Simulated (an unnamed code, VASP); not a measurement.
## Zr: VASP beside the unnamed code

The input INCAR:

```
PREC     = Accurate       # precision mode
ENCUT    = 500            # plane-wave cutoff, eV
EDIFF    = 1E-7           # SCF threshold, eV
ISMEAR   = 0              # smearing method
SIGMA    = 0.1            # smearing width, eV
LREAL    = False          # projectors in reciprocal space
LASPH    = True           # aspherical terms in the spheres
NELM     = 120            # most SCF steps
ALGO     = Normal         # electronic algorithm
ISIF     = 3              # what is computed and relaxed
LWAVE    = False          # write WAVECAR
LCHARG   = False          # write CHGCAR
GGA      = PE             # functional
IBRION   = 2              # ionic algorithm
NSW      = 100            # ionic steps
EDIFFG   = -0.002         # ionic threshold
GGA_COMPAT= False        
NELMIN   = 4
```

The input KPOINTS:

```
Automatic mesh
0
Gamma
  15 15 8
```

Contents of POSCAR:

```
Zr
1.0
    3.1900000000      0.0000000000      0.0000000000
   -1.5950000000      2.7626210000      0.0000000000
    0.0000000000      0.0000000000      5.1100000000
Zr
2
Direct
    0.3333333000      0.6666667000      0.2500000000
    0.6666667000      0.3333333000      0.7500000000
```

Input for the unnamed code:

```yaml
crystal:
  lattice:
    - [3.19, 0.0, 0.0]
    - [-1.595, 2.762621, 0.0]
    - [0.0, 0.0, 5.11]
  atoms:
    - { symbol: Zr, position: [0.3333333, 0.6666667, 0.25] }
    - { symbol: Zr, position: [0.6666667, 0.3333333, 0.75] }
basis:
  ecutwfc: 420
kpoints:
  mp_grid: { grid: [15, 15, 8] }
hamiltonian:
  xc: pbe
  pseudopotentials: { kind: paw, paw: { folder: soft_1 } }
scf:
  occupations: { method: gaussian, width: 0.1 }
output:
  forces: true
  stress: true
  eigenvalues: true
  write_density: true
  write_potential: true
  elf: true
  volumetric_format: npy
relax:
  adjacent_minimum: "off"
  f_tol: 0.002
  max_steps: 80
  cell: { stress_tol: 0.02 }
```

Alike in both runs: task relaxation of cell and atoms; functional PBE; k mesh 15 × 15 × 8; occupations gaussian, width 0.1 eV; no spin polarisation.

```csv
,VASP,unnamed code
version,VASP 6.6.1,unnamed code
potentials or method,"VASP PAW PBE potentials, release 64 (Zr_sv)","scalar-relativistic, plane waves, PAW"
plane-wave cutoff (eV),500,420
valence electrons in the cell,24,24
```

VASP gave:

* gap on the k mesh at the Fermi level, each at its own relaxed structure (eV): none
* relaxed volume (Å³/atom): 23.40
* relaxed length of the cell vector where the two differ most in proportion (Å): 3.232

Task: What did the unnamed code give for the same quantities?

Result: gap on the k mesh at the Fermi level, each at its own relaxed structure (eV): none; relaxed volume (Å³/atom): 23.39; relaxed length of the cell vector where the two differ most in proportion (Å): 3.232.

A gap of «none» marks a metal or a gap that the smearing closes.

Run times:

|  | VASP | unnamed code |
| --- | --- | --- |
| wall time | not given | 20 s |
| run on | 1 core | 2 threads |
| processor | Intel Xeon 8259CL | AMD EPYC 7R43 (Zen 3) |
| launch command | `mpirun -np 1 vasp_std > vasp.out` | `dft run input.yaml --threads 2 --pin off --max-ram 5120MiB --backend cpu --events-out ev --progress --plain --runs-dir out` |

Each run was timed once on a shared host, so it is rough. The unnamed code's time covers its whole relaxation, of 6 steps. The unnamed code was a development build. These times show the scale of the cost.
